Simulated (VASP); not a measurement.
Wanted: the native input for a VASP 6.6.1 run.

```yaml
Task: relaxation of cell and atoms
Functional: PBE
Potentials_or_basis: VASP PAW PBE potentials, release 64 (Dy_3, Be, O), 4f in core
Cutoff: 600 eV
k_mesh: 6 × 6 × 4
Occupations: gaussian, width 0.1 eV
Spin: no spin polarisation
Dipole_correction: no
Further_INCAR_settings: ALGO = Normal; EDIFF = 1e-07; IBRION = 2; EDIFFG = -0.04; NSW = 90; ISIF = 3
```

The structure of Dy2Be3O lies in POSCAR:

```
Dy2Be3O
1.0
    4.9995821200      0.0000000000      0.0000000000
   -2.4997910600      4.3297651200      0.0000000000
    0.0000000000      0.0000000000      4.2710308800
Dy Be O
2 3 1
Direct
    0.3333333300      0.6666666700      0.0000000000
    0.6666666700      0.3333333300      0.0000000000
    0.4852798400      0.0000000000      0.5000000000
    0.0000000000      0.4852798400      0.5000000000
    0.5147201600      0.5147201600      0.5000000000
    0.0000000000      0.0000000000      0.0000000000
```

The cell was generated, and may not be a known phase.

One way to write it, as run:

INCAR

```
  ALGO = Normal
  EDIFF = 1E-7
  EDIFFG = -0.04
  ENCUT = 600
  GGA = PE
  GGA_COMPAT = False
  IBRION = 2
  ISIF = 3
  ISMEAR = 0
  LASPH = True
  LCHARG = False
  LMAXMIX = 6
  LREAL = False
  LWAVE = False
  NELM = 200
  NELMIN = 4
  NSW = 90
  PREC = Accurate
  SIGMA = 0.1
```

KPOINTS

```
k-points
0
Gamma
  6 6 4
```

Potentials or basis: VASP PAW PBE potentials, release 64 (Dy_3, Be, O), 4f in core.

Launch:

```sh
$ cat potpaw_PBE.64/Dy_3/POTCAR potpaw_PBE.64/Be/POTCAR potpaw_PBE.64/O/POTCAR > POTCAR
$ mpirun -np 1 vasp_std > vasp.out
```

Results of the run:

```
Relaxed volume                        : 15.52 Å³/atom
Relaxed cell                          : a = 4.553 Å, b = 4.553 Å, c = 5.186 Å, α = 90.00°, β = 90.00°, γ = 120.00°
Space group after relaxing (to 0.1 Å) : P-62m (No. 189)
Energy gained by relaxing             : 430.4 meV/atom
Ionic steps                           : 8
Pressure after relaxing               : 0.0 GPa
Largest force after relaxing          : 0.015 eV/Å
Band gap on the k mesh                : zero (bands 15 and 16 overlap by 0.86 eV)
```

Caveat: the k points lie up to 0.30 Å⁻¹ apart in the final cell, too coarse for converged energies and pressures of a metal; a cell axis changed by over 15 % at a fixed basis, so the end point is rough; spin-orbit coupling is left out, which moves the levels of the heavy elements; the 4f electrons are frozen in the core, so they carry no moment and show no levels; the run has no spin polarisation.

It took 4.8 min on 1 thread of Intel(R) Xeon(R) Platinum 8559C (Emerald Rapids), on a shared host, peak memory 0.26 GiB.
